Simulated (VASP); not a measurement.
# Ge in VASP: single point with PBE+D3(BJ)

Aim: the single point of Ge with PBE+D3(BJ).

Everything below comes from runs of VASP 6.6.1. Logs are shortened: lines on timing, memory, paths and dates and some standing lists are left out, and cuts for length are marked.

### 1 The cell of the first run

The cell holds a sheet with vacuum, 2 atoms: a = 4.021 Å, b = 4.021 Å, c = 25.160 Å, α = 90.00°, β = 90.00°, γ = 120.00°.

### 2 Single point, PBE+D3(BJ)

INCAR reads:

```
SYSTEM = Ge
PREC     = Accurate       ! precision mode
ENCUT    = 410            ! plane-wave cutoff, eV
EDIFF    = 1E-6           ! SCF threshold, eV
ISMEAR   = 0              ! smearing method
SIGMA    = 0.03           ! smearing width, eV
LREAL    = .False.        ! projectors in reciprocal space
LASPH    = .True.         ! aspherical terms in the spheres
NELM     = 120            ! most SCF steps
ALGO     = Normal         ! electronic algorithm
ISIF     = 2              ! what is computed and relaxed
LWAVE    = .False.        ! write WAVECAR
LCHARG   = .False.        ! write CHGCAR
LDIPOL   = .True.       
IDIPOL   = 3            
DIPOL    = 0.5 0.5 0.292
GGA      = PE             ! functional
IVDW     = 12             ! dispersion correction
NBANDS   = 21             ! bands
GGA_COMPAT= .False.      
NELMDL   = -8
```

KPOINTS reads:

```
regular mesh
0
Gamma
  12 12 1
  0 0 0
```

POSCAR reads:

```
Ge
1.0
    4.0211922311      0.0000000000      0.0000000000
   -2.0105961155      3.4824546256      0.0000000000
    0.0000000000      0.0000000000     25.1599999975
Ge
2
Direct
    0.3333333333      0.6666666667      0.2781234876
    0.6666666667      0.3333333333      0.3053423312
```

Potentials or basis: VASP PAW PBE potentials, release 64 (Ge_d).

Launch:

```
$ cat potpaw_PBE.64/Ge_d/POTCAR > POTCAR
$ mpirun -np 1 vasp_std > vasp.out
```

OUTCAR:

```text
SYSTEM = Ge
   PREC = Accurate
   ENCUT = 410
   EDIFF = 1E-6
   ISMEAR = 0
   LREAL = .False.
   LASPH = .True.
   NELM = 120
   ISIF = 2
   GGA = PE
   IVDW = 12
   NELMDL = -8
 IVDW          = 12

 ion  position               nearest neighbor table
   1  0.333  0.667  0.278-   2 2.42   2 2.42   2 2.42
   2  0.667  0.333  0.305-   1 2.42   1 2.42   1 2.42

  LATTYP: Found a hexagonal cell.
 ALAT       =     4.0211922311
 C/A-ratio  =     6.2568508421

  Lattice vectors:

 A1 = (   4.0211922311,   0.0000000000,   0.0000000000)
 A2 = (  -2.0105961155,   3.4824546256,   0.0000000000)
 A3 = (   0.0000000000,   0.0000000000,  25.1599999975)

Analysis of symmetry for initial positions (statically):
=====================================================================
 Subroutine PRICEL returns:
 Original cell was already a primitive cell.

 Routine SETGRP: Setting up the symmetry group for a
 hexagonal supercell.

 Subroutine GETGRP returns: Found 12 space group operations
 (whereof  6 operations were pure point group operations)
 out of a pool of 24 trial point group operations.

The static configuration has the point symmetry C_3v.
 The point group associated with its full space group is D_3d.

Analysis of symmetry for dynamics (positions and initial velocities):
=====================================================================
 Subroutine PRICEL returns:
 Original cell was already a primitive cell.

 Routine SETGRP: Setting up the symmetry group for a
 hexagonal supercell.

 Subroutine GETGRP returns: Found 12 space group operations
 (whereof  6 operations were pure point group operations)
 out of a pool of 24 trial point group operations.

The dynamic configuration has the point symmetry C_3v.
 The point group associated with its full space group is D_3d.

 Subroutine INISYM returns: Found 12 space group operations
 (whereof  6 operations are pure point group operations),
 and found     1 'primitive' translations

----------------------------------------------------------------------------------------

                                     Primitive cell

  volume of cell :     352.3311

  direct lattice vectors                    reciprocal lattice vectors
     4.021192231  0.000000000  0.000000000     0.248682466  0.143576889  0.000000000
    -2.010596115  3.482454626  0.000000000     0.000000000  0.287153777  0.000000000
     0.000000000  0.000000000 25.159999998     0.000000000  0.000000000  0.039745628

  length of vectors
     4.021192231  4.021192231 25.159999998     0.287153777  0.287153777  0.039745628

  position of ions in fractional coordinates (direct lattice)
     0.333333333  0.666666667  0.278123488
     0.666666667  0.333333333  0.305342331

  ion indices of the primitive-cell ions
   primitive index   ion index
                 1           1
                 2           2

----------------------------------------------------------------------------------------

 KPOINTS: regular mesh

Automatic generation of k-mesh.
 Grid dimensions read from file:
 generate k-points for:   12   12    1

 Generating k-lattice:

  Cartesian coordinates                     Fractional coordinates (reciprocal lattice)
     0.020723539  0.011964741  0.000000000     0.083333333  0.000000000  0.000000000
     0.000000000  0.023929481  0.000000000     0.000000000  0.083333333  0.000000000
     0.000000000  0.000000000  0.039745628     0.000000000  0.000000000  1.000000000

  Length of vectors
     0.023929481  0.023929481  0.039745628

  Shift w.r.t. Gamma in fractional coordinates (k-lattice)
     0.000000000  0.000000000  0.000000000

 Subroutine IBZKPT returns following result:
 ===========================================

 Found     19 irreducible k-points:

 Following reciprocal coordinates:
            Coordinates               Weight
  0.000000  0.000000  0.000000      1.000000
  0.083333  0.000000  0.000000      6.000000
  0.166667  0.000000  0.000000      6.000000
  0.250000  0.000000  0.000000      6.000000
  0.333333  0.000000  0.000000      6.000000
  0.416667 -0.000000  0.000000      6.000000
[... 11 lines left out ...]
  0.333333  0.250000  0.000000     12.000000
  0.333333  0.333333  0.000000      2.000000
   k-points           NKPTS =     19   k-points in BZ     NKDIM =     19   number of bands    NBANDS=     21
   number of dos      NEDOS =    301   number of ions     NIONS =      2
   total plane-waves  NPLWV = 131712
   dimension x,y,z NGX =    28 NGY =   28 NGZ =  168
   dimension x,y,z NGXF=    56 NGYF=   56 NGZF=  336
   ions per type =               2
   NGX,Y,Z   is equivalent  to a cutoff of  11.58, 11.58, 11.10 a.u.
   NGXF,Y,Z  is equivalent  to a cutoff of  23.15, 23.15, 22.20 a.u.
 SYSTEM =  Ge
   PREC   = accura    normal or accurate (medium, high low for compatibility)
   ISTART =      0    job   : 0-new  1-cont  2-samecut
   ICHARG =      2    charge: 1-file 2-atom 10-const
   ISPIN  =      1    spin polarized calculation?
   LNONCOLLINEAR =      F non collinear calculations
   LSORBIT =      F    spin-orbit coupling
   LASPH  =      T    aspherical Exc in radial PAW
   ENCUT  =  410.0 eV  30.13 Ry    5.49 a.u.   6.64  6.64 41.54*2*pi/ulx,y,z
   NELM   =    120;   NELMIN=  2; NELMDL= -8     # of ELM steps
   EDIFF  = 0.1E-05   stopping-criterion for ELM
   LREAL  =      F    real-space projection
   EDIFFG = 0.1E-04   stopping-criterion for IOM
   NSW    =      0    number of steps for IOM
   IBRION =     -1    ionic relax: 0-MD 1-quasi-New 2-CG
   NFREE  =      0    steps in history (QN), initial steepest desc. (CG)
   ISIF   =      2    stress and relaxation
   ISYM   =      2    0-nonsym 1-usesym 2-fastsym
   POTIM  = 0.5000    time-step for ionic-motion
   TEBEG  =    0.0;   TEEND  =   0.0 temperature during run
   PSTRESS=    0.0 pullay stress
   NELECT =      28.0000    total number of electrons
   NUPDOWN=      -1.0000    fix difference up-down
   EMIN   =  10.00;   EMAX   =-10.00  energy-range for DOS
   EFERMI =   0.00;   METHOD = LEGACY
   ISMEAR =     0;   SIGMA  =   0.03  broadening in eV -4-tet -1-fermi 0-gaus
   EFERMI_NEDOS =   21; number of points for ismear=-14 and -15
   IALGO  =     38    algorithm
   IMIX   =      4    mixing-type and parameters
     AMIX     =   0.40;   BMIX     =  1.00
     AMIX_MAG =   1.60;   BMIX_MAG =  1.00
  volume/ion in A,a.u.               =     176.17      1188.82
  Fermi-wavevector in a.u.,A,eV,Ry     =   0.703845  1.330075  6.740301  0.495398
  Thomas-Fermi vector in A             =   1.788926
   LORBIT       =      0    0 simple, 1 ext, 2 COOP (PROOUT), +10 PAW based schemes
   GGA     = PE    functional components
   LHFCALC =     F    Hartree Fock is set to
   AEXX    =    0.0000 exact exchange contribution
   IVDW    =    12    specifies the selected vdW correction
   LEPSILON=     F    determine dielectric tensor
   LRPA    =     F    only Hartree local field effects (RPA)
 non-spin polarized calculation
 Gauss-broadening in eV      SIGMA  =   0.03
  energy-cutoff  :      410.00
  volume of cell :      352.33
 maximum number of plane-waves:      6719
 NGX is ok and might be reduce to    28

 dipolmoment           0.000000      0.000000     -0.000002 electrons x Angstroem

 number of electron      27.9999970 magnetization

 dipolmoment           0.000000      0.000000      0.000000 electrons x Angstroem

 Free energy of the ion-electron system (eV)
  ---------------------------------------------------
  ext. energy  EPLUGINS =         0.00000000
  ---------------------------------------------------
  free energy    TOTEN  =        -8.07515037 eV

  energy without entropy =       -8.07468022  energy(sigma->0) =       -8.07491529

 E-fermi :  -3.2894     XC(G=0):  -1.8319

 val. band max:       -3.2893526944   @ k =   0.3333   0.3333   0.0000
 cond. band min:      -3.2893518706   @ k =   0.3333   0.3333   0.0000
 fundamental gap:      0.0000008238
 Fermi energy:        -3.2893522826

 k-point     1 :       0.0000    0.0000    0.0000
  band No.  band energies     occupation
      1     -27.7910      2.00000
      2     -27.7910      2.00000
      3     -27.7404      2.00000
      4     -27.7404      2.00000
      5     -27.7378      2.00000
      6     -27.6694      2.00000
[... 13 lines left out ...]
     20       1.1703      0.00000
     21       1.6437      0.00000

 k-point     2 :       0.0833    0.0000    0.0000
  band No.  band energies     occupation
      1     -27.7949      2.00000
      2     -27.7938      2.00000
      3     -27.7490      2.00000
      4     -27.7363      2.00000
      5     -27.7266      2.00000
      6     -27.6651      2.00000
[... 13 lines left out ...]
     20       1.2507      0.00000
     21       1.6985      0.00000

 k-point     3 :       0.1667    0.0000    0.0000
  band No.  band energies     occupation
      1     -27.8026      2.00000
      2     -27.7997      2.00000
      3     -27.7582      2.00000
      4     -27.7271      2.00000
      5     -27.7137      2.00000
      6     -27.6527      2.00000
[... 13 lines left out ...]
     20       1.6608      0.00000
     21       1.8535      0.00000
[... 337 lines left out ...]
 k-point    18 :       0.3333    0.2500    0.0000
  band No.  band energies     occupation
      1     -27.8320      2.00000
      2     -27.7992      2.00000
      3     -27.7939      2.00000
      4     -27.7003      2.00000
      5     -27.6520      2.00000
      6     -27.6311      2.00000
[... 13 lines left out ...]
     20       3.8262      0.00000
     21       4.1624      0.00000

 k-point    19 :       0.3333    0.3333    0.0000
  band No.  band energies     occupation
      1     -27.8348      2.00000
      2     -27.7967      2.00000
      3     -27.7967      2.00000
      4     -27.6978      2.00000
      5     -27.6339      2.00000
      6     -27.6339      2.00000
[... 13 lines left out ...]
     20       3.5947      0.00000
     21       3.7941      0.00000

------------------------ aborting loop because EDIFF is reached ----------------------------------------

 vacuum level on the upper side and lower side of the slab       (xc-potential included)        -0.007        -0.007

 Edisp (eV)   -0.30862

 E8    (eV) :    -0.1477

  FORCE on cell =-STRESS in cart. coord.  units (eV):
  Direction    XX          YY          ZZ          XY          YZ          ZX
  --------------------------------------------------------------------------------------
  -------------------------------------------------------------------------------------
  Total      -0.11870    -0.11870    -0.10911    -0.00000     0.00000    -0.00000
  in kB      -0.53975    -0.53975    -0.49617    -0.00000     0.00000    -0.00000
  external pressure =       -0.53 kB  Pullay stress =        0.00 kB

 VOLUME and BASIS-vectors are now :
 -----------------------------------------------------------------------------
  energy-cutoff  :      410.00
  volume of cell :      352.33
      direct lattice vectors                 reciprocal lattice vectors
     4.021192231  0.000000000  0.000000000     0.248682466  0.143576889  0.000000000
    -2.010596115  3.482454626  0.000000000     0.000000000  0.287153777  0.000000000
     0.000000000  0.000000000 25.159999998     0.000000000  0.000000000  0.039745628

 POSITION                                       TOTAL-FORCE (eV/Angst)
 -----------------------------------------------------------------------------------
     -0.00000      2.32164      6.99759         0.000000      0.000000     -0.003346
      2.01060      1.16082      7.68241        -0.000000      0.000000      0.003346
 -----------------------------------------------------------------------------------
    total drift:                               -0.000000      0.000000     -0.000061

  FREE ENERGIE OF THE ION-ELECTRON SYSTEM (eV)
  ---------------------------------------------------
  free  energy   TOTEN  =        -8.3837696753 eV

  energy  without entropy=       -8.3832995173  energy(sigma->0) =       -8.38353460

 vacuum level on the upper side and lower side of the slab         1.169         1.169
```

It took 4.9 min on 1 thread of Intel Xeon 8481C, shared host; peak memory 0.38 GiB.

Results:

- Free energy: -8.3838 eV
- Largest force: 0.003 eV/Å
- Band gap on the k mesh: zero (filled and empty bands touch)
- Dispersion energy per atom: -0.154 eV

Forces on the atoms (eV/Å):
```
Ge   0.000  0.000 -0.003
Ge   0.000  0.000  0.003
```

Levels at points of the mesh, in eV from the Fermi level:
```tsv
k point	band 11	band 12	band 13	band 14	band 15	band 16	band 17	band 18
(0.00, 0.00, 0.00)	-11.32	-3.53	-0.44	-0.44	0.59	2.30	3.91	3.91
(0.50, 0.00, 0.00)	-9.26	-7.41	-1.99	-1.16	0.69	1.67	5.46	6.35
```
